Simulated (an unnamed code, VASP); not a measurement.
## Two plane-wave programs on Ga2PN

```
Ga P N
1.0
     3.44548    0.85590    0.31835
    -0.79782    3.41369   -0.64002
     0.15158   -2.64173    5.56170
Ga P N
2 1 1
Direct
  0.58337 0.83377 0.79213
  0.08333 0.74963 0.20793
  0.58331 0.04160 0.49994
  0.08332 0.04167 0.99999
```

Change from the starting cell: the structure that the rattled cell fell into.

Alike in both runs: functional PBE; k mesh 6 × 6 × 4; occupations gaussian, width 0.1 eV; no spin polarisation.

The unnamed code relaxed the structure, and its values are those at the end. VASP's run is a single point on that final structure, the one shown.

|  | VASP | unnamed code |
| --- | --- | --- |
| version | VASP 6.6.1 | unnamed code |
| potentials or method | VASP PAW PBE potentials, release 64 (Ga_d, P, N), cutoff 600 eV | scalar-relativistic, plane waves, PAW |
| valence electrons in the cell | 36 | 36 |

The unnamed code gave:

| Item | Value |
| --- | --- |
| pressure (GPa) | 0.1 |
| rms of the force components (eV/Å) | 0.002 |

Task: What did VASP give for the same quantities?

Result: Pressure (GPa): 0.0; rms of the force components (eV/Å): 0.012.

The k mesh is coarse, so the values compare programs but aren't converged.

Cost of the runs:

- unnamed code: 8.8 min of wall time on 1 thread of an Intel Xeon at 2.5 GHz (Skylake/Cascade Lake), started by `dft run input.yaml --threads 1 --pin off --max-ram 2560MiB --backend cpu --events-out ev --progress --plain --runs-dir out`.

Each run was timed once on a host shared with other jobs, which can slow it. The unnamed code's time covers its whole relaxation, of 24 steps. The unnamed code was a development build.
